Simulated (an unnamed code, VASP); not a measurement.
## MoS2 in VASP and in the unnamed code

```
Mo S
1.0
     1.68771    0.97440    5.13523
    -1.68771    0.97440    5.13523
     0.00000   -1.94880    5.13523
Mo S
1 2
Direct
  0.00000 0.00000 0.00000
  0.75633 0.75633 0.75633
  0.24367 0.24367 0.24367
```

Alike in both runs: task single point; functional PBE; dispersion D3(BJ); k mesh 18 × 18 × 18; occupations gaussian, width 0.15 eV; no spin polarisation.

```csv
,VASP,unnamed code
version,VASP 6.6.1,unnamed code
potentials or method,"VASP PAW PBE potentials, release 64 (Mo_sv, S)","scalar-relativistic, plane waves, PAW"
plane-wave cutoff (eV),520,420
valence electrons in the cell,26,26
```

|  | VASP | unnamed code | unnamed code less VASP |
| --- | --- | --- | --- |
| gap on the k mesh at the Fermi level (eV) | none | none | - |
| pressure (GPa) | 4.4 | 4.5 | +0.10 |
| traceless stress, the component that is largest in VASP (GPa) | 14.94 | 14.88 | -0.056 |
| rms of the force components (eV/Å) | 0.356 | 0.360 | +0.0042 |

Atom by atom the forces differ by 0.004 eV/Å (rms over components). A gap of «none» marks a metal or a gap that the smearing closes.

Cost of the runs:

- unnamed code: 7 s of wall time on 1 thread of an AMD EPYC 9R45 (Zen 5), started by `dft run input.yaml --threads 1 --pin off --max-ram 2560MiB --backend cpu --events-out ev --progress --plain --runs-dir out`.

Each time is that of a single run on a shared host, so it is rough. A run may also have computed things that aren't shown. The unnamed code was a development build.
